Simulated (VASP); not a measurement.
# Cs (Fm-3m) in VASP: single point with r2SCAN

Aim: the single point of Cs with r2SCAN.

All numbers are computed with VASP 6.6.1; they aren't measurements. Logs are shortened: lines on timing, memory, paths and dates and some standing lists are left out, and cuts for length are marked.

### 1 The cell of the first run

Symmetry: Fm-3m, No. 225, cubic system. The conventional cell has a = 7.907 Å, b = 7.907 Å, c = 7.907 Å, α = 90.00°, β = 90.00°, γ = 90.00°.

This isn't the form of Cs at room conditions, which is bcc.

### 2 Single point, r2SCAN

File POSCAR:

```
Cs
1.0
    0.0000000000      3.9536154655      3.9536154655
    3.9536154655      0.0000000000      3.9536154655
    3.9536154655      3.9536154655      0.0000000000
Cs
1
Direct
    0.0000000000      0.0000000000      0.0000000000
```

File INCAR.step1:

```
SYSTEM = Cs
PREC = Accurate
ENCUT = 550
ISMEAR = -1
SIGMA = 0.1
LREAL = .FALSE.
LASPH = .TRUE.
NELM = 120
NBANDS = 10
GGA = PE
ALGO = Normal
EDIFF = 1E-5
LWAVE = .TRUE.
LCHARG = .FALSE.
GGA_COMPAT = .FALSE.
```

File INCAR.step2:

```
SYSTEM = Cs
PREC = Accurate
ENCUT = 550
EDIFF = 1E-6
ISMEAR = -1
SIGMA = 0.1
LREAL = .FALSE.
LASPH = .TRUE.
NELM = 120
ALGO = Normal
ISIF = 2
LWAVE = .FALSE.
LCHARG = .FALSE.
METAGGA = R2SCAN
LMIXTAU = .TRUE.
NBANDS = 10
ISTART = 1
GGA_COMPAT = .FALSE.
```

File KPOINTS:

```
Automatic mesh
0
G
  4 4 4
  0 0 0
```

Potentials or basis: VASP PAW PBE potentials, release 64 (Cs_sv).

Run with:

```
$ cat potpaw_PBE.64/Cs_sv/POTCAR > POTCAR
$ cp INCAR.step1 INCAR
$ mpirun -np 1 vasp_std > vasp.out
$ cp INCAR.step2 INCAR
$ mpirun -np 1 vasp_std > vasp.out
```

OUTCAR:

```text
SYSTEM = Cs
   PREC = Accurate
   ENCUT = 550
   EDIFF = 1E-6
   ISMEAR = -1
   LREAL = .FALSE.
   LASPH = .TRUE.
   NELM = 120
   ISIF = 2
   METAGGA = R2SCAN
   ISTART = 1

 ion  position               nearest neighbor table
   1  0.000  0.000  0.000-

  LATTYP: Found a face centered cubic cell.
 ALAT       =     7.9072309310

  Lattice vectors:

 A1 = (   0.0000000000,   3.9536154655,   3.9536154655)
 A2 = (   3.9536154655,   0.0000000000,   3.9536154655)
 A3 = (   3.9536154655,   3.9536154655,   0.0000000000)

Analysis of symmetry for initial positions (statically):
=====================================================================
 Subroutine PRICEL returns:
 Original cell was already a primitive cell.

 Routine SETGRP: Setting up the symmetry group for a
 face centered cubic supercell.

 Subroutine GETGRP returns: Found 48 space group operations
 (whereof 48 operations were pure point group operations)
 out of a pool of 48 trial point group operations.

The static configuration has the point symmetry O_h .

Analysis of symmetry for dynamics (positions and initial velocities):
=====================================================================
 Subroutine PRICEL returns:
 Original cell was already a primitive cell.

 Routine SETGRP: Setting up the symmetry group for a
 face centered cubic supercell.

 Subroutine GETGRP returns: Found 48 space group operations
 (whereof 48 operations were pure point group operations)
 out of a pool of 48 trial point group operations.

The dynamic configuration has the point symmetry O_h .

 Subroutine INISYM returns: Found 48 space group operations
 (whereof 48 operations are pure point group operations),
 and found     1 'primitive' translations

----------------------------------------------------------------------------------------

                                     Primitive cell

  volume of cell :     123.5985

  direct lattice vectors                    reciprocal lattice vectors
     0.000000000  3.953615465  3.953615465    -0.126466523  0.126466523  0.126466523
     3.953615465  0.000000000  3.953615465     0.126466523 -0.126466523  0.126466523
     3.953615465  3.953615465  0.000000000     0.126466523  0.126466523 -0.126466523

  length of vectors
     5.591256612  5.591256612  5.591256612     0.219046443  0.219046443  0.219046443

  position of ions in fractional coordinates (direct lattice)
     0.000000000  0.000000000  0.000000000

  ion indices of the primitive-cell ions
   primitive index   ion index
                 1           1

----------------------------------------------------------------------------------------

 KPOINTS: Automatic mesh

Automatic generation of k-mesh.
 Grid dimensions read from file:
 generate k-points for:    4    4    4

 Generating k-lattice:

  Cartesian coordinates                     Fractional coordinates (reciprocal lattice)
    -0.031616631  0.031616631  0.031616631     0.250000000  0.000000000  0.000000000
     0.031616631 -0.031616631  0.031616631     0.000000000  0.250000000  0.000000000
     0.031616631  0.031616631 -0.031616631     0.000000000  0.000000000  0.250000000

  Length of vectors
     0.054761611  0.054761611  0.054761611

  Shift w.r.t. Gamma in fractional coordinates (k-lattice)
     0.000000000  0.000000000  0.000000000

 Subroutine IBZKPT returns following result:
 ===========================================

 Found      8 irreducible k-points:

 Following reciprocal coordinates:
            Coordinates               Weight
  0.000000  0.000000  0.000000      1.000000
  0.250000  0.000000  0.000000      8.000000
  0.500000  0.000000  0.000000      4.000000
  0.250000  0.250000  0.000000      6.000000
  0.500000  0.250000  0.000000     24.000000
 -0.250000  0.250000  0.000000     12.000000
  0.500000  0.500000  0.000000      3.000000
 -0.250000  0.500000  0.250000      6.000000
   k-points           NKPTS =      8   k-points in BZ     NKDIM =      8   number of bands    NBANDS=     10
   number of dos      NEDOS =    301   number of ions     NIONS =      1
   total plane-waves  NPLWV = 110592
   dimension x,y,z NGX =    48 NGY =   48 NGZ =   48
   dimension x,y,z NGXF=    96 NGYF=   96 NGZF=   96
   ions per type =               1
   NGX,Y,Z   is equivalent  to a cutoff of  14.27, 14.27, 14.27 a.u.
   NGXF,Y,Z  is equivalent  to a cutoff of  28.54, 28.54, 28.54 a.u.
 SYSTEM =  Cs
   PREC   = accura    normal or accurate (medium, high low for compatibility)
   ISTART =      1    job   : 0-new  1-cont  2-samecut
   ICHARG =      0    charge: 1-file 2-atom 10-const
   ISPIN  =      1    spin polarized calculation?
   LNONCOLLINEAR =      F non collinear calculations
   LSORBIT =      F    spin-orbit coupling
   LASPH  =      T    aspherical Exc in radial PAW
   ENCUT  =  550.0 eV  40.42 Ry    6.36 a.u.  10.69 10.69 10.69*2*pi/ulx,y,z
   NELM   =    120;   NELMIN=  2; NELMDL=  0     # of ELM steps
   EDIFF  = 0.1E-05   stopping-criterion for ELM
   LREAL  =      F    real-space projection
   EDIFFG = 0.1E-04   stopping-criterion for IOM
   NSW    =      0    number of steps for IOM
   IBRION =     -1    ionic relax: 0-MD 1-quasi-New 2-CG
   NFREE  =      0    steps in history (QN), initial steepest desc. (CG)
   ISIF   =      2    stress and relaxation
   ISYM   =      2    0-nonsym 1-usesym 2-fastsym
   POTIM  = 0.5000    time-step for ionic-motion
   TEBEG  =    0.0;   TEEND  =   0.0 temperature during run
   PSTRESS=    0.0 pullay stress
   NELECT =       9.0000    total number of electrons
   NUPDOWN=      -1.0000    fix difference up-down
   EMIN   =  10.00;   EMAX   =-10.00  energy-range for DOS
   EFERMI =   0.00;   METHOD = LEGACY
   ISMEAR =    -1;   SIGMA  =   0.10  broadening in eV -4-tet -1-fermi 0-gaus
   EFERMI_NEDOS =   21; number of points for ismear=-14 and -15
   IALGO  =     38    algorithm
   IMIX   =      4    mixing-type and parameters
     AMIX     =   0.40;   BMIX     =  1.00
     AMIX_MAG =   1.60;   BMIX_MAG =  1.00
  volume/ion in A,a.u.               =     123.60       834.08
  Fermi-wavevector in a.u.,A,eV,Ry     =   0.683625  1.291864  6.358589  0.467343
  Thomas-Fermi vector in A             =   1.763043
   LORBIT       =      0    0 simple, 1 ext, 2 COOP (PROOUT), +10 PAW based schemes
   METAGGA = R2SCAN    functional components
   LHFCALC =     F    Hartree Fock is set to
   AEXX    =    0.0000 exact exchange contribution
   IVDW    =     0    specifies the selected vdW correction
   LEPSILON=     F    determine dielectric tensor
   LRPA    =     F    only Hartree local field effects (RPA)
 non-spin polarized calculation
  energy-cutoff  :      550.00
  volume of cell :      123.60
 maximum number of plane-waves:      3695
 NGX is ok and might be reduce to    48

 number of electron       9.0000001 magnetization

 Free energy of the ion-electron system (eV)
  ---------------------------------------------------
  ext. energy  EPLUGINS =         0.00000000
  ---------------------------------------------------
  free energy    TOTEN  =       -25.00811588 eV

  energy without entropy =      -24.95306189  energy(sigma->0) =      -24.98058888

 E-fermi :   0.4067     XC(G=0):  -5.4492

 val. band max:        0.1541820620   @ k =  -0.2500   0.2500   0.0000
 cond. band min:       0.4482494113   @ k =   0.5000   0.0000   0.0000
 fundamental gap:      0.2940673493
 Fermi energy:         0.4067229438

 k-point     1 :       0.0000    0.0000    0.0000
  band No.  band energies     occupation
      1     -24.4597      2.00000
      2     -10.8369      2.00000
      3     -10.8369      2.00000
      4     -10.8369      2.00000
      5      -1.3419      2.00000
      6       3.0809      0.00000
      7       3.0809      0.00000
      8       3.0809      0.00000
      9       4.1840      0.00000
     10       4.1840      0.00000

 k-point     2 :       0.2500    0.0000    0.0000
  band No.  band energies     occupation
      1     -24.4573      2.00000
      2     -10.8921      2.00000
      3     -10.8441      2.00000
      4     -10.8441      2.00000
      5      -0.7311      1.99998
      6       2.1184      0.00000
      7       3.1529      0.00000
      8       3.1529      0.00000
      9       4.0713      0.00000
     10       4.0713      0.00000

 k-point     3 :       0.5000    0.0000    0.0000
  band No.  band energies     occupation
      1     -24.4549      2.00000
      2     -10.9458      2.00000
      3     -10.8513      2.00000
      4     -10.8513      2.00000
      5       0.4482      0.79530
      6       0.9810      0.00639
      7       2.9155      0.00000
      8       2.9155      0.00000
      9       4.9210      0.00000
     10       4.9210      0.00000

 k-point     4 :       0.2500    0.2500    0.0000
  band No.  band energies     occupation
      1     -24.4565      2.00000
      2     -10.8898      2.00000
      3     -10.8564      2.00000
      4     -10.8564      2.00000
      5      -0.5405      1.99985
      6       2.1002      0.00000
      7       2.7255      0.00000
      8       3.4509      0.00000
      9       3.4509      0.00000
     10       4.5151      0.00000

 k-point     5 :       0.5000    0.2500    0.0000
  band No.  band energies     occupation
      1     -24.4541      2.00000
      2     -10.9268      2.00000
      3     -10.8796      2.00000
      4     -10.8636      2.00000
      5       0.5638      0.34419
      6       1.3832      0.00011
      7       2.0881      0.00000
      8       3.4092      0.00000
      9       4.0511      0.00000
     10       4.9893      0.00000

 k-point     6 :      -0.2500    0.2500    0.0000
  band No.  band energies     occupation
      1     -24.4549      2.00000
      2     -10.9148      2.00000
      3     -10.8821      2.00000
      4     -10.8514      2.00000
      5       0.1542      1.85181
      6       1.7983      0.00000
      7       2.0418      0.00000
      8       3.3129      0.00000
      9       3.9621      0.00000
     10       4.9261      0.00000

 k-point     7 :       0.5000    0.5000    0.0000
  band No.  band energies     occupation
      1     -24.4533      2.00000
      2     -10.9388      2.00000
      3     -10.8759      2.00000
      4     -10.8759      2.00000
      5       0.7008      0.10037
      6       1.5563      0.00002
      7       1.7150      0.00000
      8       4.5107      0.00000
      9       4.5107      0.00000
     10       4.9445      0.00000

 k-point     8 :      -0.2500    0.5000    0.2500
  band No.  band energies     occupation
      1     -24.4533      2.00000
      2     -10.9075      2.00000
      3     -10.9075      2.00000
      4     -10.8770      2.00000
      5       1.1376      0.00134
      6       1.6040      0.00001
      7       1.6041      0.00001
      8       2.7025      0.00000
      9       5.0027      0.00000
     10       5.0028      0.00000

------------------------ aborting loop because EDIFF is reached ----------------------------------------

  FORCE on cell =-STRESS in cart. coord.  units (eV):
  Direction    XX          YY          ZZ          XY          YZ          ZX
  --------------------------------------------------------------------------------------
  -------------------------------------------------------------------------------------
  Total        0.0207869      0.0207869      0.0207869     -0.0000000      0.0000000     -0.0000000
  in kB        0.2694552      0.2694552      0.2694552     -0.0000000      0.0000000     -0.0000000
  external PRESSURE =       0.2694552 kB  Pullay stress =       0.0000000 kB

 VOLUME and BASIS-vectors are now :
 -----------------------------------------------------------------------------
  energy-cutoff  :      550.00
  volume of cell :      123.60
      direct lattice vectors                 reciprocal lattice vectors
     0.000000000  3.953615465  3.953615465    -0.126466523  0.126466523  0.126466523
     3.953615465  0.000000000  3.953615465     0.126466523 -0.126466523  0.126466523
     3.953615465  3.953615465  0.000000000     0.126466523  0.126466523 -0.126466523

 POSITION                                       TOTAL-FORCE (eV/Angst)
 -----------------------------------------------------------------------------------
      0.00000      0.00000      0.00000        -0.000000     -0.000000     -0.000000
 -----------------------------------------------------------------------------------
    total drift:                                0.000000      0.000000      0.000000

  FREE ENERGIE OF THE ION-ELECTRON SYSTEM (eV)
  ---------------------------------------------------
  free  energy   TOTEN  =       -25.0081158751 eV

  energy  without entropy=      -24.9530618865  energy(sigma->0) =      -24.98058888
```

Wall time 91 s (1 thread of Intel Xeon (Emerald Rapids), shared host); peak memory 0.33 GiB.

What came out:

```yaml
Free_energy: -25.0081 eV
Pressure: 0.0 GPa
Band_gap_on_the_k_mesh: zero (an odd number of electrons rules out a gap without spin polarisation)
```

Levels at points of the mesh, in eV from the Fermi level:
```tsv
k point	band 1	band 2	band 3	band 4	band 5	band 6	band 7	band 8	band 9
(0.00, 0.00, 0.00)	-24.87	-11.24	-11.24	-11.24	-1.75	2.67	2.67	2.67	3.78
(0.50, 0.00, 0.00)	-24.86	-11.35	-11.26	-11.26	0.04	0.57	2.51	2.51	4.51
(0.50, 0.50, 0.00)	-24.86	-11.35	-11.28	-11.28	0.29	1.15	1.31	4.10	4.10
```

Caveat: the PAW data sets were made with another functional, which shifts forces and pressure a little; spin-orbit coupling is left out, which moves the levels of the heavy elements.

The gap in the log of VASP goes by the Fermi energy; the results here count the filled bands.